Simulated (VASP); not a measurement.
A run of VASP 6.6.1 is set up as follows.

INCAR

```
SYSTEM = H12CO5
PREC = Accurate ; ENCUT = 520
EDIFF = 1E-6 ; ISMEAR = -1
SIGMA = 0.05 ; LREAL = .False.
LASPH = .True. ; NELM = 120
ALGO = Normal ; ISIF = 2
LWAVE = .False. ; LCHARG = .False.
GGA = PE ; IVDW = 12
NBANDS = 38 ; GGA_COMPAT = .False.
```

KPOINTS

```
regular mesh
0
Gamma
  1 1 1
  0 0 0
```

Contents of POSCAR:

```
H12CO5
1.0
    6.2411070000      0.0000000000      0.0000000000
    0.0000000000      6.2411070000      0.0000000000
    0.0000000000      0.0000000000      6.2411070000
O H C
5 12 1
Direct
    0.4125710391      0.8074048402      0.4287861112
    0.7791085780      0.6665163728      0.1872103779
    0.2188554050      0.3632208196      0.6565181465
    0.6236714096      0.7252399294      0.7844281471
   -0.0677604149      1.0317881107      0.9254608197
    0.5336232819      0.7514372050      0.3242854192
    0.3624837709      0.9504243398      0.3826724970
    0.8267764036      0.8135255492      0.1567670607
    0.7167638690      0.6175827461      0.0527630755
    0.1716682633      0.4465553947      0.5330464611
    0.3127810499      0.4472924435      0.7435700109
    0.5441342377      0.7610989525      0.6569347393
    0.6895411343      0.8593347302      0.8322562007
    0.1536426150      0.7708888824      0.8693169337
   -0.0849048094      1.1781723979      0.8618022412
    0.1046128515      0.9361480263      0.6540987040
    0.2742942879      1.0390143928      0.8578926783
    0.1273652254      0.9445439727      0.8278499311
```

Potentials or basis: VASP PAW PBE potentials, release 64 (O, H, C).

Run with:

```console
$ cat potpaw_PBE.64/O/POTCAR potpaw_PBE.64/H/POTCAR potpaw_PBE.64/C/POTCAR > POTCAR
$ mpirun -np 1 vasp_gam > vasp.out
```

**Question.** What does it give for the largest force?

**Answer.** 1.833 eV/Å.

**Question.** What does it give for the pressure?

**Answer.** -1.2 GPa.

**Question.** What does it give for the dispersion energy per atom?

**Answer.** -0.027 eV.

Forces in eV/Å, atoms in the order of the input:
```
O    0.947 -0.289 -1.475
O   -0.174  0.287  0.795
O   -0.800 -0.791 -0.637
O    0.515 -0.459  1.260
O    0.648  0.684 -0.411
H   -1.245  0.883  1.015
H    0.502 -0.756  0.065
H    0.096 -0.292 -0.154
H   -0.073  0.105 -0.475
H    0.315  0.313  0.369
H    0.503  0.779  0.071
H   -0.627  0.314 -1.027
H    0.185 -0.036 -0.154
H   -0.474  1.025  0.552
H    0.300 -0.932  0.516
H   -0.024  0.278 -0.176
H   -0.483 -0.105  0.304
C   -0.109 -1.009 -0.440
```

Caveat: the k points lie up to 1.01 Å⁻¹ apart, too coarse for converged energies, forces and pressures.

Timing: the PBE+D3(BJ) single point behind this (18 atoms in its input) needed 22 s of wall time on one MPI rank of Intel Xeon 8481C. The host was shared, so the time is rough.
